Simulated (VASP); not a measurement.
# GaP (C2/m) in VASP: a series of runs, part 2 of 2

VASP 6.6.1. The steps go on from the part before.

### Step 3. Single point, PBE

The input, INCAR:

```
PREC = Accurate
ENCUT = 520
EDIFF = 1E-6
ISMEAR = -1
SIGMA = 0.1
LREAL = F
LASPH = T
NELM = 100
ALGO = Normal
ISIF = 2
LWAVE = F
LCHARG = T
GGA = PE
LELF = T
LVHAR = T
NBANDS = 46
```

The input, KPOINTS:

```
Automatic mesh
0
Gamma
  10 10 4
```

The input, POSCAR:

```
GaP
1.0
    2.4619919673     -2.3670782684      0.0216864667
    2.4619919673      2.3670782684      0.0216864667
   -2.0107248373      0.0000000000      9.2655195577
Ga P
4 4
Direct
    0.0484365887      0.0484365887      0.3668441909
    0.9515634113      0.9515634113      0.6331558091
    0.2533096901      0.2533096901      0.1191731471
    0.7466903099      0.7466903099      0.8808268529
    0.5559849781      0.5559849781      0.3925652852
    0.4440150219      0.4440150219      0.6074347148
    0.7531348498      0.7531348498      0.1352981848
    0.2468651502      0.2468651502      0.8647018152
```

Potentials or basis: VASP PAW PBE potentials, release 64 (Ga_d, P).

Launch:

```bash
cat potpaw_PBE.64/Ga_d/POTCAR potpaw_PBE.64/P/POTCAR > POTCAR
mpirun -np 1 vasp_std > vasp.out
```

OUTCAR:

```text
PREC = Accurate
   ENCUT = 520
   EDIFF = 1E-6
   ISMEAR = -1
   LREAL = F
   LASPH = T
   NELM = 100
   ISIF = 2
   GGA = PE

 ion  position               nearest neighbor table
   1  0.048  0.048  0.367-   7 2.37   5 2.38   5 2.38   5 2.46   5 2.49   2 2.66   6 2.68   3 2.74

   2  0.952  0.952  0.633-   8 2.37   6 2.38   6 2.38   6 2.46   6 2.49   1 2.66   5 2.68   4 2.74

   3  0.253  0.253  0.119-   7 2.37   7 2.37   8 2.41   7 2.43   7 2.50   5 2.71   1 2.74
   4  0.747  0.747  0.881-   8 2.37   8 2.37   7 2.41   8 2.43   8 2.50   6 2.71   2 2.74
   5  0.556  0.556  0.393-   6 2.22   1 2.38   1 2.38   1 2.46   1 2.49   2 2.68   3 2.71   7 2.80

   6  0.444  0.444  0.607-   5 2.22   2 2.38   2 2.38   2 2.46   2 2.49   1 2.68   4 2.71   8 2.80

   7  0.753  0.753  0.135-   3 2.37   3 2.37   1 2.37   4 2.41   3 2.43   3 2.50   5 2.80
   8  0.247  0.247  0.865-   4 2.37   4 2.37   2 2.37   3 2.41   4 2.43   4 2.50   6 2.80

  LATTYP: Found a base centered monoclinic cell.
 ALAT       =     4.9241749562
 B/A-ratio  =     0.9614111153
 C/A-ratio  =     1.9254362367
 COS(beta)  =    -0.2034592358

  Lattice vectors:

 A1 = (   2.4619919673,  -2.3670782684,   0.0216864667)
 A2 = (   2.4619919673,   2.3670782684,   0.0216864667)
 A3 = (  -2.0107248373,   0.0000000000,   9.2655195577)

Analysis of symmetry for initial positions (statically):
=====================================================================
 Subroutine PRICEL returns:
 Original cell was already a primitive cell.

 Routine SETGRP: Setting up the symmetry group for a
 base centered monoclinic supercell.

 Subroutine GETGRP returns: Found  4 space group operations
 (whereof  4 operations were pure point group operations)
 out of a pool of  4 trial point group operations.

The static configuration has the point symmetry C_2h.

Analysis of symmetry for dynamics (positions and initial velocities):
=====================================================================
 Subroutine PRICEL returns:
 Original cell was already a primitive cell.

 Routine SETGRP: Setting up the symmetry group for a
 base centered monoclinic supercell.

 Subroutine GETGRP returns: Found  4 space group operations
 (whereof  4 operations were pure point group operations)
 out of a pool of  4 trial point group operations.

The dynamic configuration has the point symmetry C_2h.

 Subroutine INISYM returns: Found  4 space group operations
 (whereof  4 operations are pure point group operations),
 and found     1 'primitive' translations

----------------------------------------------------------------------------------------

                                     Primitive cell

  volume of cell :     108.2003

  direct lattice vectors                    reciprocal lattice vectors
     2.461991967 -2.367078268  0.021686467     0.202700113 -0.211230869  0.043988267
     2.461991967  2.367078268  0.021686467     0.202700113  0.211230869  0.043988267
    -2.010724837  0.000000000  9.265519558    -0.000948862  0.000000000  0.107721115

  length of vectors
     3.415396650  3.415396650  9.481184897     0.296041861  0.296041861  0.107725294

  position of ions in fractional coordinates (direct lattice)
[... 43 lines left out ...]

 Found    117 irreducible k-points:

 Following reciprocal coordinates:
            Coordinates               Weight
  0.000000  0.000000  0.000000      1.000000
  0.100000 -0.000000  0.000000      4.000000
  0.200000 -0.000000  0.000000      4.000000
  0.300000 -0.000000  0.000000      4.000000
  0.400000  0.000000  0.000000      4.000000
  0.500000 -0.000000  0.000000      2.000000
[... 16 lines left out ...]
  0.300000  0.300000  0.000000      2.000000
  0.400000  0.300000  0.000000      4.000000
 [... further k-points ...]
   k-points           NKPTS =    117   k-points in BZ     NKDIM =    117   number of bands    NBANDS=     46
   number of dos      NEDOS =    301   number of ions     NIONS =      8
   total plane-waves  NPLWV =  56448
   dimension x,y,z NGX =    28 NGY =   28 NGZ =   72
   dimension x,y,z NGXF=    56 NGYF=   56 NGZF=  144
   ions per type =               4   4
   NGX,Y,Z   is equivalent  to a cutoff of  13.63, 13.63, 12.62 a.u.
   NGXF,Y,Z  is equivalent  to a cutoff of  27.26, 27.26, 25.25 a.u.
 SYSTEM =  unknown system
   PREC   = accura    normal or accurate (medium, high low for compatibility)
   ISTART =      0    job   : 0-new  1-cont  2-samecut
   ICHARG =      2    charge: 1-file 2-atom 10-const
   ISPIN  =      1    spin polarized calculation?
   LNONCOLLINEAR =      F non collinear calculations
   LSORBIT =      F    spin-orbit coupling
   LASPH  =      T    aspherical Exc in radial PAW
   ENCUT  =  520.0 eV  38.22 Ry    6.18 a.u.   6.35  6.35 17.63*2*pi/ulx,y,z
   NELM   =    100;   NELMIN=  2; NELMDL= -5     # of ELM steps
   EDIFF  = 0.1E-05   stopping-criterion for ELM
   LREAL  =      F    real-space projection
   EDIFFG = 0.1E-04   stopping-criterion for IOM
   NSW    =      0    number of steps for IOM
   IBRION =     -1    ionic relax: 0-MD 1-quasi-New 2-CG
   NFREE  =      0    steps in history (QN), initial steepest desc. (CG)
   ISIF   =      2    stress and relaxation
   ISYM   =      2    0-nonsym 1-usesym 2-fastsym
   POTIM  = 0.5000    time-step for ionic-motion
   TEBEG  =    0.0;   TEEND  =   0.0 temperature during run
   PSTRESS=    0.0 pullay stress
   NELECT =      72.0000    total number of electrons
   NUPDOWN=      -1.0000    fix difference up-down
   EMIN   =  10.00;   EMAX   =-10.00  energy-range for DOS
   EFERMI =   0.00;   METHOD = LEGACY
   ISMEAR =    -1;   SIGMA  =   0.10  broadening in eV -4-tet -1-fermi 0-gaus
   EFERMI_NEDOS =   21; number of points for ismear=-14 and -15
   IALGO  =     38    algorithm
   IMIX   =      4    mixing-type and parameters
     AMIX     =   0.40;   BMIX     =  1.00
     AMIX_MAG =   1.60;   BMIX_MAG =  1.00
  volume/ion in A,a.u.               =      13.53        91.27
  Fermi-wavevector in a.u.,A,eV,Ry     =   1.429254  2.700899 27.793547  2.042768
  Thomas-Fermi vector in A             =   2.549228
   LORBIT       =      0    0 simple, 1 ext, 2 COOP (PROOUT), +10 PAW based schemes
   GGA     = PE    functional components
   LHFCALC =     F    Hartree Fock is set to
   AEXX    =    0.0000 exact exchange contribution
   IVDW    =     0    specifies the selected vdW correction
   LEPSILON=     F    determine dielectric tensor
   LRPA    =     F    only Hartree local field effects (RPA)
 non-spin polarized calculation
  energy-cutoff  :      520.00
  volume of cell :      108.20
 maximum number of plane-waves:      2938
 NGX is ok and might be reduce to    28
   NGX = 13   NGY = 13   NGZ = 35

 number of electron      71.9999997 magnetization

 Free energy of the ion-electron system (eV)
  ---------------------------------------------------
  ext. energy  EPLUGINS =         0.00000000
  ---------------------------------------------------
  free energy    TOTEN  =       -31.11610580 eV

  energy without entropy =      -31.06510847  energy(sigma->0) =      -31.09060714

 E-fermi :   9.9178     XC(G=0): -12.1715

 val. band max:        9.9094129085   @ k =   0.4000   0.2000   0.0000
 cond. band min:       9.9524135923   @ k =   0.5000   0.5000   0.0000
 fundamental gap:      0.0430006839
 Fermi energy:         9.9177792010

 k-point     1 :       0.0000    0.0000    0.0000
  band No.  band energies     occupation
      1      -6.1964      2.00000
      2      -5.8438      2.00000
      3      -5.7407      2.00000
      4      -5.6757      2.00000
      5      -5.5607      2.00000
      6      -5.5472      2.00000
[... 1165 lines left out ...]
     45      16.5645      0.00000
     46      17.0120      0.00000

 [... further k-points ...]
[... 5 lines left out ...]
  --------------------------------------------------------------------------------------
  -------------------------------------------------------------------------------------
  Total       20.7361873     20.7391996     20.6778540      0.0000000      0.0000000      0.0211916
  in kB      307.0514026    307.0960070    306.1876314      0.0000000      0.0000000      0.3137954
  external PRESSURE =     306.7783470 kB  Pullay stress =       0.0000000 kB

 VOLUME and BASIS-vectors are now :
 -----------------------------------------------------------------------------
  energy-cutoff  :      520.00
  volume of cell :      108.20
      direct lattice vectors                 reciprocal lattice vectors
     2.461991967 -2.367078268  0.021686467     0.202700113 -0.211230869  0.043988267
     2.461991967  2.367078268  0.021686467     0.202700113  0.211230869  0.043988267
    -2.010724837  0.000000000  9.265519558    -0.000948862  0.000000000  0.107721115

 POSITION                                       TOTAL-FORCE (eV/Angst)
 -----------------------------------------------------------------------------------
     -0.49912      0.00000      3.40110        -0.001711      0.000000     -0.003062
      3.41238      0.00000      5.90779         0.001711      0.000000      0.003062
      1.00767      0.00000      1.11519        -0.000646      0.000000     -0.002391
      1.90559      0.00000      8.19370         0.000646      0.000000      0.002391
      1.94832      0.00000      3.66144        -0.014403      0.000000      0.031750
      0.96494      0.00000      5.64746         0.014403      0.000000     -0.031750
      3.43638      0.00000      1.28627         0.000211      0.000000      0.003857
     -0.52312      0.00000      8.02262        -0.000211      0.000000     -0.003857
 -----------------------------------------------------------------------------------
    total drift:                               -0.000000      0.000000      0.000000

  FREE ENERGIE OF THE ION-ELECTRON SYSTEM (eV)
  ---------------------------------------------------
  free  energy   TOTEN  =       -31.1161058039 eV

  energy  without entropy=      -31.0651084703  energy(sigma->0) =      -31.09060714
```

Run time: 8.5 min. Hardware: 1 thread of AMD EPYC 9R45 (Zen 5), shared host; peak memory 0.49 GiB.

Results:

```
Free energy            : -31.1161 eV
Pressure               : 30.7 GPa
Largest force          : 0.035 eV/Å
Band gap on the k mesh : zero (band 36 reaches 11.67 eV, above the bottom of band 37 at 6.98 eV)
```

Forces on the atoms (eV/Å):
```
Ga  -0.002  0.000 -0.003
Ga   0.002  0.000  0.003
Ga  -0.001  0.000 -0.002
Ga   0.001  0.000  0.002
P   -0.014  0.000  0.032
P    0.014  0.000 -0.032
P    0.000  0.000  0.004
P    0.000  0.000 -0.004
```

Stress tensor (GPa, compression positive):
```
30.71  0.00  0.03
 0.00 30.71  0.00
 0.03  0.00 30.62
```
